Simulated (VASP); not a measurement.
Write the native input for VASP 6.6.1 that does the following.

| Item | Value |
| --- | --- |
| Task | single point |
| Functional | r2SCAN |
| Potentials or basis | VASP PAW PBE potentials, release 64 (Cr_sv, O) |
| Cutoff | 580 eV |
| k mesh | 12 × 12 × 1 |
| Occupations | gaussian, width 0.01 eV |
| Spin | no spin polarisation |
| Dipole correction | yes |
| Further INCAR settings | ALGO = Normal; EDIFF = 1e-06; NBANDS = 20 |

CrO2, a slab with vacuum:

```
Cr O
1.0
     2.59922    0.00000    0.00000
    -1.29961    2.25099    0.00000
     0.00000    0.00000   28.81477
Cr O
1 2
Direct
  0.33333 0.66667 0.31234
  0.66667 0.33333 0.35208
  0.66667 0.33333 0.27260
```

One way to write it, as run:

POSCAR

```
CrO2
1.0
    2.5992216588      0.0000000000      0.0000000000
   -1.2996108294      2.2509919866      0.0000000000
    0.0000000000      0.0000000000     28.8147732808
Cr O
1 2
Direct
    0.3333333333      0.6666666667      0.3123397818
    0.6666666667      0.3333333333      0.3520775872
    0.6666666667      0.3333333333      0.2726019764
```

INCAR.step1

```
SYSTEM = CrO2
ALGO = Normal ; DIPOL = 0.5 0.5 0.312
EDIFF = 1E-5 ; ENCUT = 580
GGA = PE ; GGA_COMPAT = .False.
IDIPOL = 3 ; ISMEAR = 0
LASPH = .True. ; LCHARG = .False.
LDIPOL = .True. ; LREAL = .False.
LWAVE = .True. ; NBANDS = 20
NELM = 120 ; NELMDL = -8
PREC = Accurate ; SIGMA = 0.01
```

INCAR.step2

```
SYSTEM = CrO2
ALGO = Normal ; DIPOL = 0.5 0.5 0.312
EDIFF = 1E-6 ; ENCUT = 580
GGA_COMPAT = .False. ; IDIPOL = 3
ISIF = 2 ; ISMEAR = 0
ISTART = 1 ; LASPH = .True.
LCHARG = .True. ; LDIPOL = .True.
LELF = .True. ; LMIXTAU = .True.
LREAL = .False. ; LVACPOTAV = .True.
LVHAR = .True. ; LWAVE = .False.
METAGGA = R2SCAN ; NBANDS = 20
NELM = 120 ; PREC = Accurate
SIGMA = 0.01
```

KPOINTS

```
k-points
0
Gamma
  12 12 1
  0 0 0
```

Potentials or basis: VASP PAW PBE potentials, release 64 (Cr_sv, O).

Run with:

```sh
$ cat potpaw_PBE.64/Cr_sv/POTCAR potpaw_PBE.64/O/POTCAR > POTCAR
$ cp INCAR.step1 INCAR
$ mpirun -np 1 vasp_std > vasp.out
$ cp INCAR.step2 INCAR
$ mpirun -np 1 vasp_std > vasp.out
```

It gave:

```
Largest force                          : 0.028 eV/Å
Band gap on the k mesh                 : 0.42 eV (least direct gap 1.69 eV)
Ionisation potential of the upper face : 7.56 eV
```

Caveat: the PAW data sets were made with another functional, which shifts forces and pressure a little.

Run time: 10 min on 1 thread of Intel(R) Xeon(R) Platinum 8259CL CPU @ 2.50GHz (Skylake/Cascade Lake), on a shared host, peak memory 0.37 GiB.
